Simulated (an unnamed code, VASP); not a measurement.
# Two plane-wave programs on W

```
CELL_PARAMETERS angstrom
5.03204 0.00000 0.00000
0.00000 5.03204 0.01887
0.00000 0.01887 5.03204
ATOMIC_POSITIONS crystal
W 0.00000 0.00000 0.00000
W 0.50000 0.50000 0.50000
W 0.00000 0.50000 0.25000
W 0.00000 0.50000 0.75000
W 0.25000 0.00000 0.50000
W 0.75000 0.00000 0.50000
W 0.50000 0.75000 0.00000
W 0.50000 0.25000 0.00000
```

Change from the starting cell: strain +0.0075 x Voigt [0, 0, 0, 1, 0, 0], atoms carried along.

Alike in both runs: task single point; functional PBEsol; k mesh 8 × 8 × 8; occupations gaussian, width 0.15 eV; no spin polarisation.

|  | VASP | unnamed code |
| --- | --- | --- |
| version | VASP 6.6.1 | unnamed code |
| potentials or method | VASP PAW PBE potentials, release 64 (W_sv) | scalar-relativistic, plane waves, PAW |
| plane-wave cutoff (eV) | 520 | 420 |
| valence electrons in the cell | 112 | 112 |

```csv
,VASP,unnamed code,unnamed code less VASP
gap on the k mesh at the Fermi level (eV),none,none,-
pressure (GPa),0.8,0.0,-0.75
"traceless stress, the component that is largest in VASP (GPa)",-0.79,-0.79,+0.001
```

VASP's potentials were made for PBE, not for PBEsol. A gap of «none» marks a metal or a gap that the smearing closes.

Neither program's run includes spin-orbit coupling.

Time and hardware:

- unnamed code: 42 s of wall time on 2 threads of an Intel Xeon at 2.5 GHz (Skylake/Cascade Lake), started by `dft run input.yaml --threads 2 --pin off --max-ram 5120MiB --backend cpu --events-out ev --progress --plain --runs-dir out`.

Each time is that of a single run on a shared host, so it is rough. A time includes anything else that the run computed. The unnamed code was a development build.
